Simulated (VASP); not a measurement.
Here is a VASP 6.6.1 calculation.

INCAR

```
PREC     = Accurate       # precision mode
ENCUT    = 600            # plane-wave cutoff, eV
EDIFF    = 1E-6           # SCF threshold, eV
ISMEAR   = 0              # smearing method
SIGMA    = 0.02           # smearing width, eV
LREAL    = False          # projectors in reciprocal space
LASPH    = True           # aspherical terms in the spheres
NELM     = 120            # most SCF steps
ALGO     = Normal         # electronic algorithm
ISIF     = 2              # what is computed and relaxed
LWAVE    = False          # write WAVECAR
LCHARG   = True           # write CHGCAR
GGA      = PE             # functional
LELF     = True           # ELF
LVHAR    = True         
NBANDS   = 26             # bands
GGA_COMPAT= False
```

The input KPOINTS:

```
Automatic mesh
0
Gamma
  9 9 6
```

POSCAR

```
ZnO
1.0
    3.2794862621      0.0000000000      0.0000000000
   -1.6397431311      2.8401184144      0.0000000000
    0.0000000000      0.0000000000      5.2936244025
Zn O
2 2
Direct
    0.3333333333      0.6666666667      0.0014602445
    0.6666666667      0.3333333333      0.5014602445
    0.3333333333      0.6666666667      0.3805397555
    0.6666666667      0.3333333333      0.8805397555
```

Potentials or basis: VASP PAW PBE potentials, release 64 (Zn, O).

Run with:

```console
$ cat potpaw_PBE.64/Zn/POTCAR potpaw_PBE.64/O/POTCAR > POTCAR
$ mpirun -np 1 vasp_std > vasp.out
```

(1) Estimate the band gap on the k mesh.

(2) What does it give for the pressure?

Results:

(1) 0.73 eV.

(2) 0.7 GPa.

Caveat: semilocal functionals underestimate gaps, and a narrow one can read as zero.

Time and hardware: the PBE single point behind this (4 atoms in its input) needed 46 s of wall time on one MPI rank of Intel Xeon 8481C. The host was shared with other jobs, which can slow a run.
